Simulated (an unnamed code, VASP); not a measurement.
# Two plane-wave programs on TiC

```
CELL_PARAMETERS angstrom
3.09990 0.00000 0.00000
-1.54995 2.68459 0.00000
0.00000 0.00000 19.58119
ATOMIC_POSITIONS crystal
Ti 0.00000 0.00000 0.00000
Ti 0.33333 0.66667 0.12500
Ti 0.00000 0.00000 0.25000
Ti 0.66667 0.33333 0.37500
Ti 0.00000 0.00000 0.50000
Ti 0.33333 0.66667 0.62500
Ti 0.00000 0.00000 0.75000
Ti 0.66667 0.33333 0.87500
C 0.66667 0.33333 0.06226
C 0.66667 0.33333 0.18774
C 0.33333 0.66667 0.31226
C 0.33333 0.66667 0.43774
C 0.66667 0.33333 0.56226
C 0.66667 0.33333 0.68774
C 0.33333 0.66667 0.81226
C 0.33333 0.66667 0.93774
```

Alike in both runs: functional PBE; k mesh 12 × 12 × 3; occupations gaussian, width 0.1 eV; no spin polarisation.

The unnamed code relaxed the structure, and its values are those at the end. VASP's run is a single point on that final structure, the one shown.

```csv
,VASP,unnamed code
version,VASP 6.6.1,unnamed code
potentials or method,"VASP PAW PBE potentials, release 64 (Ti_sv, C)","scalar-relativistic, plane waves, PAW"
plane-wave cutoff (eV),520,420
valence electrons in the cell,128,128
```

|  | VASP | unnamed code | unnamed code less VASP |
| --- | --- | --- | --- |
| gap on the k mesh at the Fermi level (eV) | none | none | - |
| pressure (GPa) | 0.2 | 0.0 | -0.24 |
| rms of the force components (eV/Å) | 0.004 | 0.000 | -0.0039 |

A gap of «none» marks a metal or a gap that the smearing closes.

Time and hardware:

|  | unnamed code | VASP |
| --- | --- | --- |
| wall time | 161 s | not given |
| run on | 1 thread | 1 core |
| processor | AMD EPYC 7R43 (Zen 3) | Intel Xeon 8259CL |
| launch command | `dft run input.yaml --threads 1 --pin off --max-ram 2560MiB --backend cpu --events-out ev --progress --plain --runs-dir out` | `mpirun -np 1 vasp_std > vasp.out` |

Each run was timed once on a shared host, so it is rough. The unnamed code's time covers its whole relaxation, of 7 steps. The unnamed code was a development build. These times show the scale of the cost.
